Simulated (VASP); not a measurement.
# CoPdCl4 (P1) in VASP: further runs

The runs below take CoPdCl4 through single point, with PBE.

All numbers are computed with VASP 6.6.1; they aren't measurements. Logs are shortened: lines on timing, memory, paths and dates and some standing lists are left out, and cuts for length are marked.

### Step 1. The cell of the first run

The typed cell holds 6 atoms: a = 3.776 Å, b = 3.326 Å, c = 11.097 Å, α = 90.47°, β = 89.86°, γ = 90.80°.

### Step 2. Single point, PBE

Input file POSCAR:

```
CoPdCl4
1.0
    3.7754760000     -0.0264410000      0.0044990000
   -0.0231790000      3.3261540000     -0.0137080000
    0.0129900000     -0.0451460000     11.0964120000
Pd Co Cl
1 1 4
Direct
    0.0266360000      0.4809020000      0.0046790000
    0.5184090000      0.9811100000      0.4975300000
    0.1845370000      0.0117590000      0.1346010000
    0.3395130000      0.5062020000      0.6344000000
    0.6609500000      0.4980790000      0.3708400000
    0.8392280000      0.0120990000      0.8674470000
```

Input file INCAR.step1:

```
PREC = Accurate
ENCUT = 520
EDIFF = 1E-6
ISMEAR = -1
SIGMA = 0.1
LREAL = F
LASPH = T
NELM = 120
ALGO = Normal
ISIF = 2
LWAVE = F
LCHARG = T
LMAXMIX = 4
GGA = PE
NBANDS = 32
GGA_COMPAT = F
NEDOS = 2001
LORBIT = 11
```

Input file KPOINTS.step1:

```
Automatic mesh
0
Gamma
  5 5 2
  0 0.5 0
```

Input file INCAR.step2:

```
PREC = Accurate
ENCUT = 520
EDIFF = 1E-6
ISMEAR = -5
SIGMA = 0.1
LREAL = F
LASPH = T
NELM = 120
ALGO = Normal
ISIF = 2
LWAVE = F
LCHARG = F
LMAXMIX = 4
GGA = PE
LORBIT = 10
NEDOS = 2001
ICHARG = 11
GGA_COMPAT = F
```

Input file KPOINTS.step2:

```
Automatic mesh
0
Gamma
  8 8 3
```

Potentials or basis: VASP PAW PBE potentials, release 64 (Pd, Co, Cl).

The run is started by

```sh
> cat potpaw_PBE.64/Pd/POTCAR potpaw_PBE.64/Co/POTCAR potpaw_PBE.64/Cl/POTCAR > POTCAR
> cp INCAR.step1 INCAR
> cp KPOINTS.step1 KPOINTS
> mpirun -np 1 vasp_std > vasp.out
> cp INCAR.step2 INCAR
> cp KPOINTS.step2 KPOINTS
> mpirun -np 1 vasp_std > vasp.out
```

OUTCAR:

```text
PREC = Accurate
   ENCUT = 520
   EDIFF = 1E-6
   ISMEAR = -5
   LREAL = F
   LASPH = T
   NELM = 120
   ISIF = 2
   GGA = PE
   LORBIT = 10
   ICHARG = 11

 ion  position               nearest neighbor table
   1  0.027  0.481  0.005-   3 2.22   6 2.28   3 2.34   6 2.45
   2  0.518  0.981  0.498-   5 2.20   5 2.29   4 2.29   4 2.41
   3  0.185  0.012  0.135-   1 2.22   1 2.34
   4  0.340  0.506  0.634-   2 2.29   2 2.41
   5  0.661  0.498  0.371-   2 2.20   2 2.29
   6  0.839  0.012  0.867-   1 2.28   1 2.45

  LATTYP: Found a triclinic cell.
 ALAT       =     3.3262630093
 B/A-ratio  =     1.1350789931
 C/A-ratio  =     3.3360294753
 COS(alpha) =     0.0023906981
 COS(beta)  =     0.0081976145
 COS(gamma) =     0.0139761649

  Lattice vectors:

 A1 = (   0.0231790000,  -3.3261540000,   0.0137080000)
 A2 = (   3.7754760000,  -0.0264410000,   0.0044990000)
 A3 = (   0.0129900000,  -0.0451460000,  11.0964120000)

Analysis of symmetry for initial positions (statically):
=====================================================================
 Subroutine PRICEL returns:
 Original cell was already a primitive cell.

 Routine SETGRP: Setting up the symmetry group for a
 triclinic supercell.

 Subroutine GETGRP returns: Found  1 space group operations
 (whereof  1 operations were pure point group operations)
 out of a pool of  2 trial point group operations.

The static configuration has the point symmetry C_1 .

Analysis of symmetry for dynamics (positions and initial velocities):
=====================================================================
 Subroutine PRICEL returns:
 Original cell was already a primitive cell.

 Routine SETGRP: Setting up the symmetry group for a
 triclinic supercell.

 Subroutine GETGRP returns: Found  1 space group operations
 (whereof  1 operations were pure point group operations)
 out of a pool of  2 trial point group operations.

The dynamic configuration has the point symmetry C_1 .

 Subroutine INISYM returns: Found  1 space group operations
 (whereof  1 operations are pure point group operations),
 and found     1 'primitive' translations

----------------------------------------------------------------------------------------

                                     Primitive cell

  volume of cell :     139.3374

  direct lattice vectors                    reciprocal lattice vectors
     3.775476000 -0.026441000  0.004499000     0.264880544  0.001844628 -0.000302577
    -0.023179000  3.326154000 -0.013708000     0.002104225  0.300667230  0.001220808
     0.012990000 -0.045146000 11.096412000    -0.000104795  0.000370683  0.090120851

  length of vectors
     3.775571267  3.326263009 11.096511442     0.264887139  0.300677071  0.090121675

  position of ions in fractional coordinates (direct lattice)
     0.026636000  0.480902000  0.004679000
     0.518409000  0.981110000  0.497530000
     0.184537000  0.011759000  0.134601000
     0.339513000  0.506202000  0.634400000
     0.660950000  0.498079000  0.370840000
     0.839228000  0.012099000  0.867447000

  ion indices of the primitive-cell ions
   primitive index   ion index
                 1           1
                 2           2
                 3           3
                 4           4
                 5           5
                 6           6

----------------------------------------------------------------------------------------

 KPOINTS: Automatic mesh

Automatic generation of k-mesh.
 Grid dimensions read from file:
 generate k-points for:    8    8    3

 Generating k-lattice:

  Cartesian coordinates                     Fractional coordinates (reciprocal lattice)
     0.033110068  0.000230579 -0.000037822     0.125000000 -0.000000000  0.000000000
     0.000263028  0.037583404  0.000152601    -0.000000000  0.125000000 -0.000000000
    -0.000034932  0.000123561  0.030040284     0.000000000 -0.000000000  0.333333333

  Length of vectors
     0.033110892  0.037584634  0.030040558

  Shift w.r.t. Gamma in fractional coordinates (k-lattice)
     0.000000000  0.000000000  0.000000000

 TETIRR: Found    576 inequivalent tetrahedra from     1152

 Subroutine IBZKPT returns following result:
 ===========================================

 Found     98 irreducible k-points:

 Following reciprocal coordinates:
            Coordinates               Weight
  0.000000  0.000000  0.000000      1.000000
  0.125000  0.000000 -0.000000      2.000000
  0.250000  0.000000 -0.000000      2.000000
  0.375000  0.000000 -0.000000      2.000000
  0.500000  0.000000 -0.000000      1.000000
 -0.000000  0.125000  0.000000      2.000000
[... 16 lines left out ...]
  0.125000  0.375000 -0.000000      2.000000
  0.250000  0.375000  0.000000      2.000000
 [... further k-points ...]
   k-points           NKPTS =     98   k-points in BZ     NKDIM =     98   number of bands    NBANDS=     28
   number of dos      NEDOS =   2001   number of ions     NIONS =      6
   total plane-waves  NPLWV =  65856
   dimension x,y,z NGX =    28 NGY =   28 NGZ =   84
   dimension x,y,z NGXF=    56 NGYF=   56 NGZF=  168
   ions per type =               1   1   4
   NGX,Y,Z   is equivalent  to a cutoff of  12.33, 13.99, 12.58 a.u.
   NGXF,Y,Z  is equivalent  to a cutoff of  24.66, 27.99, 25.17 a.u.
 SYSTEM =  unknown system
   PREC   = accura    normal or accurate (medium, high low for compatibility)
   ISTART =      0    job   : 0-new  1-cont  2-samecut
   ICHARG =     11    charge: 1-file 2-atom 10-const
   ISPIN  =      1    spin polarized calculation?
   LNONCOLLINEAR =      F non collinear calculations
   LSORBIT =      F    spin-orbit coupling
   LASPH  =      T    aspherical Exc in radial PAW
   ENCUT  =  520.0 eV  38.22 Ry    6.18 a.u.   7.02  6.18 20.63*2*pi/ulx,y,z
   NELM   =    120;   NELMIN=  2; NELMDL=  0     # of ELM steps
   EDIFF  = 0.1E-05   stopping-criterion for ELM
   LREAL  =      F    real-space projection
   EDIFFG = 0.1E-04   stopping-criterion for IOM
   NSW    =      0    number of steps for IOM
   IBRION =     -1    ionic relax: 0-MD 1-quasi-New 2-CG
   NFREE  =      0    steps in history (QN), initial steepest desc. (CG)
   ISIF   =      2    stress and relaxation
   ISYM   =      2    0-nonsym 1-usesym 2-fastsym
   POTIM  = 0.5000    time-step for ionic-motion
   TEBEG  =    0.0;   TEEND  =   0.0 temperature during run
   PSTRESS=    0.0 pullay stress
   NELECT =      47.0000    total number of electrons
   NUPDOWN=      -1.0000    fix difference up-down
   EMIN   =  10.00;   EMAX   =-10.00  energy-range for DOS
   EFERMI =   0.00;   METHOD = LEGACY
   ISMEAR =    -5;   SIGMA  =   0.10  broadening in eV -4-tet -1-fermi 0-gaus
   EFERMI_NEDOS =   21; number of points for ismear=-14 and -15
   IALGO  =     38    algorithm
   IMIX   =      4    mixing-type and parameters
     AMIX     =   0.40;   BMIX     =  1.00
     AMIX_MAG =   1.60;   BMIX_MAG =  1.00
  volume/ion in A,a.u.               =      23.22       156.72
  Fermi-wavevector in a.u.,A,eV,Ry     =   1.139598  2.153528 17.669656  1.298683
  Thomas-Fermi vector in A             =   2.276301
   LORBIT       =     10    0 simple, 1 ext, 2 COOP (PROOUT), +10 PAW based schemes
   GGA     = PE    functional components
   LHFCALC =     F    Hartree Fock is set to
   AEXX    =    0.0000 exact exchange contribution
   IVDW    =     0    specifies the selected vdW correction
   LEPSILON=     F    determine dielectric tensor
   LRPA    =     F    only Hartree local field effects (RPA)
 non-spin polarized calculation
 Fermi weights with tetrahedron method with Bloechl corrections
  energy-cutoff  :      520.00
  volume of cell :      139.34
 maximum number of plane-waves:      3785

 number of electron      47.0000005 magnetization

 Free energy of the ion-electron system (eV)
  ---------------------------------------------------
  ext. energy  EPLUGINS =         0.00000000
  ---------------------------------------------------
  free energy    TOTEN  =       -21.48825871 eV

  energy without entropy =      -21.48825871  energy(sigma->0) =      -21.48825871

 E-fermi :   2.5282     XC(G=0):  -8.9450

 val. band max:        2.5458250392   @ k =   0.5000  -0.0000   0.3333
 cond. band min:       2.5308830167   @ k =  -0.3750   0.2500   0.3333
 fundamental gap:     -0.0149420225
 Fermi energy:         2.5281894977

 k-point     1 :       0.0000    0.0000    0.0000
  band No.  band energies     occupation
      1     -13.5487      2.00000
      2     -13.2771      2.00000
      3     -12.8367      2.00000
      4     -12.5027      2.00000
      5      -3.4956      2.00000
      6      -3.0147      2.00000
[... 20 lines left out ...]
     27       6.4780      0.00000
     28       7.9746      0.00000

 k-point     2 :       0.1250    0.0000   -0.0000
  band No.  band energies     occupation
      1     -13.5173      2.00000
      2     -13.2607      2.00000
      3     -12.8140      2.00000
      4     -12.5001      2.00000
      5      -3.4703      2.00000
      6      -3.0132      2.00000
[... 20 lines left out ...]
     27       6.7235      0.00000
     28       7.8976      0.00000

 k-point     3 :       0.2500    0.0000   -0.0000
  band No.  band energies     occupation
      1     -13.4363      2.00000
      2     -13.2232      2.00000
      3     -12.7557      2.00000
      4     -12.4980      2.00000
      5      -3.4267      2.00000
      6      -3.0094      2.00000
[... 616 lines left out ...]
      3     -12.5983      2.00000
      4     -12.3154      2.00000
      5      -3.3846      2.00000
      6      -3.0624      2.00000
[... 20 lines left out ...]
     27       7.6416      0.00000
     28       8.3400      0.00000

 k-point    24 :       0.2500    0.3750    0.0000
  band No.  band energies     occupation
      1     -12.9750      2.00000
      2     -12.8462      2.00000
      3     -12.5559      2.00000
      4     -12.2868      2.00000
      5      -3.3222      2.00000
      6      -2.9700      2.00000
[... 20 lines left out ...]
     27       7.5189      0.00000
     28       8.1118      0.00000

 [... further k-points ...]
[... 5 lines left out ...]
  --------------------------------------------------------------------------------------
  -------------------------------------------------------------------------------------
  Total       -0.4544284     -2.6355706     -2.4449381      0.1316802      0.2653039      1.4457903
  in kB       -5.2252668    -30.3052351    -28.1132374      1.5141314      3.0506096     16.6244892
  external PRESSURE =     -21.2145797 kB  Pullay stress =       0.0000000 kB

 VOLUME and BASIS-vectors are now :
 -----------------------------------------------------------------------------
  energy-cutoff  :      520.00
  volume of cell :      139.34
      direct lattice vectors                 reciprocal lattice vectors
     3.775476000 -0.026441000  0.004499000     0.264880544  0.001844628 -0.000302577
    -0.023179000  3.326154000 -0.013708000     0.002104225  0.300667230  0.001220808
     0.012990000 -0.045146000 11.096412000    -0.000104795  0.000370683  0.090120851

 POSITION                                       TOTAL-FORCE (eV/Angst)
 -----------------------------------------------------------------------------------
      0.08948      1.59864      0.04545        -0.398953      1.665197     -0.705408
      1.94096      3.22715      5.50968        -0.385937      0.597558      0.580248
      0.69819      0.02816      1.49426         0.172020     -0.830336      0.402359
      1.27833      1.64609      7.03415         0.661989     -0.247346     -1.395502
      2.48867      1.62247      4.11114        -0.261564     -0.337847      0.797172
      3.17947     -0.02111      9.62916         0.212444     -0.847227      0.321131
 -----------------------------------------------------------------------------------
    total drift:                               -0.000589     -0.005434     -0.001729

  FREE ENERGIE OF THE ION-ELECTRON SYSTEM (eV)
  ---------------------------------------------------
  free  energy   TOTEN  =       -21.4882587070 eV

  energy  without entropy=      -21.4882587070  energy(sigma->0) =      -21.48825871

 total charge

# of ion       s       p       d       tot
------------------------------------------
    1        0.460   0.472   8.519   9.451
    2        0.319   0.325   7.275   7.919
    3        1.605   3.470   0.000   5.075
    4        1.605   3.454   0.000   5.059
    5        1.603   3.475   0.000   5.079
    6        1.606   3.456   0.000   5.063
--------------------------------------------------
tot          7.199  14.653  15.795  37.646
```

Run time: 10 min. Hardware: 1 thread of Intel Xeon 8259CL, shared host; peak memory 0.48 GiB.

What came out:

```
Valence electrons inside the program's atomic spheres : Pd 9.45; Co 7.92; Cl 5.08, 5.06 (each value once)
```

Levels at points of the mesh, in eV from the Fermi level:
```csv
k point,band 22,band 23,band 24,band 25,band 26,band 27
"(0.00, 0.00, 0.00)",-0.44,-0.36,0.07,0.88,1.15,3.95
"(0.50, 0.00, 0.00)",-0.41,0.01,0.10,0.99,1.09,5.20
"(0.00, 0.50, 0.00)",-0.60,-0.32,-0.01,0.95,1.22,4.97
"(0.50, 0.50, 0.00)",-0.46,0.01,0.11,0.91,1.15,4.00
```

Caveat: the k points lie up to 0.38 Å⁻¹ apart; an odd number of electrons without spin polarisation forces a metal; a magnetic or distorted state may lie lower; the run has no spin polarisation; semilocal functionals often make such compounds metallic where correlation or magnetic order opens a gap, which also shifts bond lengths. Spin polarisation is off, so any magnetic state and its effect on volume and gap are missing.

### Step 3. Single point, PBE, collinear spin, ferromagnetic start

POSCAR is that of step 2.

Edit INCAR.step1 of step 2 so:

```diff
@@ -7,3 +7,3 @@
 LASPH = T
-NELM = 120
+NELM = 200
 ALGO = Normal
@@ -12,5 +12,7 @@
 LCHARG = T
+ISPIN = 2
+MAGMOM = 1 3 0 0 0 0
 LMAXMIX = 4
 GGA = PE
-NBANDS = 32
+NBANDS = 36
 GGA_COMPAT = F
```

KPOINTS.step1 is that of step 2.

Input file INCAR.step2:

```
PREC = Accurate
ENCUT = 520
EDIFF = 1E-6
ISMEAR = -5
SIGMA = 0.1
LREAL = F
LASPH = T
NELM = 200
ALGO = Normal
ISIF = 2
LWAVE = F
LCHARG = F
ISPIN = 2
MAGMOM = 1 3 0 0 0 0
LORBIT = 11
LMAXMIX = 4
GGA = PE
NEDOS = 1001
ICHARG = 11
GGA_COMPAT = F
```

Input file KPOINTS.step2:

```
regular mesh
0
Gamma
  8 8 3
```

Potentials or basis: VASP PAW PBE potentials, release 64 (Pd, Co, Cl).

The run is started by

```sh
> cat potpaw_PBE.64/Pd/POTCAR potpaw_PBE.64/Co/POTCAR potpaw_PBE.64/Cl/POTCAR > POTCAR
> cp INCAR.step1 INCAR
> cp KPOINTS.step1 KPOINTS
> mpirun -np 1 vasp_std > vasp.out
> cp INCAR.step2 INCAR
> cp KPOINTS.step2 KPOINTS
> mpirun -np 1 vasp_std > vasp.out
```

It took 16 min on 1 thread of Intel Xeon 8259CL, shared host; peak memory 0.74 GiB.

Results (log left out):

```
Net moment                                            : 2.57 μB per cell
Site moments                                          : Pd +0.01; Co +2.35; Cl +0.00, +0.13 (each value once) μB
Valence electrons inside the program's atomic spheres : Pd 9.46; Co 7.78; Cl 5.08, 5.10, 5.12, 5.07
```

Levels at points of the mesh, in eV from the Fermi level:
Spin up:
```
           k point  band 23  band 24  band 25  band 26  band 27  band 28
(0.00, 0.00, 0.00)    -1.26    -0.35     0.10     1.16     3.66     5.32
(0.50, 0.00, 0.00)    -0.60    -0.34     0.15     1.17     4.86     5.45
(0.00, 0.50, 0.00)    -1.10    -0.52    -0.02     1.29     4.53     5.59
(0.50, 0.50, 0.00)    -0.54    -0.39    -0.08     1.21     3.58     4.58
```
Spin down:
```
           k point  band 19  band 20  band 21  band 22  band 23  band 24  band 25  band 26
(0.00, 0.00, 0.00)    -1.29    -0.92    -0.73    -0.36     0.24     0.59     1.12     1.86
(0.50, 0.00, 0.00)    -0.78    -0.60    -0.35    -0.33     0.14     0.58     1.17     1.85
(0.00, 0.50, 0.00)    -1.10    -0.96    -0.52    -0.33    -0.06     0.52     1.30     1.89
(0.50, 0.50, 0.00)    -0.65    -0.54    -0.38    -0.23     0.04     0.56     1.23     1.85
```

Caveat: the k points lie up to 0.38 Å⁻¹ apart; a cell with one magnetic atom can't hold antiferromagnetic order, which such compounds often take; semilocal functionals often make such compounds metallic where correlation or magnetic order opens a gap, which also shifts bond lengths.
